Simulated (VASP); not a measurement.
Write the native input for VASP 6.6.1 that does the following.

- Task: single point
- Functional: PBE
- Potentials or basis: VASP PAW PBE potentials, release 64 (Mg, Cd, O)
- Cutoff: 600 eV
- k mesh: 5 × 5 × 5
- Occupations: gaussian, width 0.15 eV
- Spin: no spin polarisation
- Dipole correction: no
- Further INCAR settings: ALGO = Normal; EDIFF = 1e-06; NBANDS = 26

The structure of Mg2CdO3 lies in POSCAR:

```
Mg2CdO3
1.0
   -1.5222567400      2.0353562390      6.1028182491
    1.5222567400     -2.0353562390      6.1028182491
    1.5222567400      2.0353562390     -6.1028182491
Mg Cd O
2 1 3
Direct
    0.6628096848      0.6628096848      0.0000000000
    0.3371903152      0.3371903152      0.0000000000
    0.0000000000      0.0000000000      0.0000000000
    0.8219192922      0.8219192922      0.0000000000
    0.1780807078      0.1780807078      0.0000000000
    0.5000000000      0.0000000000      0.5000000000
```

The cell was generated, and may not be a known phase.

One way to write it, as run:

INCAR

```
SYSTEM = Mg2CdO3
PREC = Accurate
ENCUT = 600
EDIFF = 1E-6
ISMEAR = 0
SIGMA = 0.15
LREAL = .False.
LASPH = .True.
NELM = 120
ALGO = Normal
ISIF = 2
LWAVE = .False.
LCHARG = .False.
GGA = PE
NBANDS = 26
GGA_COMPAT = .False.
```

KPOINTS

```
Automatic mesh
0
Gamma
  5 5 5
  0 0 0
```

Potentials or basis: VASP PAW PBE potentials, release 64 (Mg, Cd, O).

The run is started by

```sh
$ cat potpaw_PBE.64/Mg/POTCAR potpaw_PBE.64/Cd/POTCAR potpaw_PBE.64/O/POTCAR > POTCAR
$ mpirun -np 1 vasp_std > vasp.out
```

Results of the run:

```
Pressure               : 0.6 GPa
Largest force          : 0.137 eV/Å
Band gap on the k mesh : 0.31 eV (least direct gap 0.59 eV)
```

Caveat: the k points lie up to 0.43 Å⁻¹ apart; semilocal functionals underestimate gaps, and a narrow one can read as zero.

Wall time 3.6 min on 1 thread of Intel Xeon 8481C, on a shared host, peak memory 0.39 GiB.
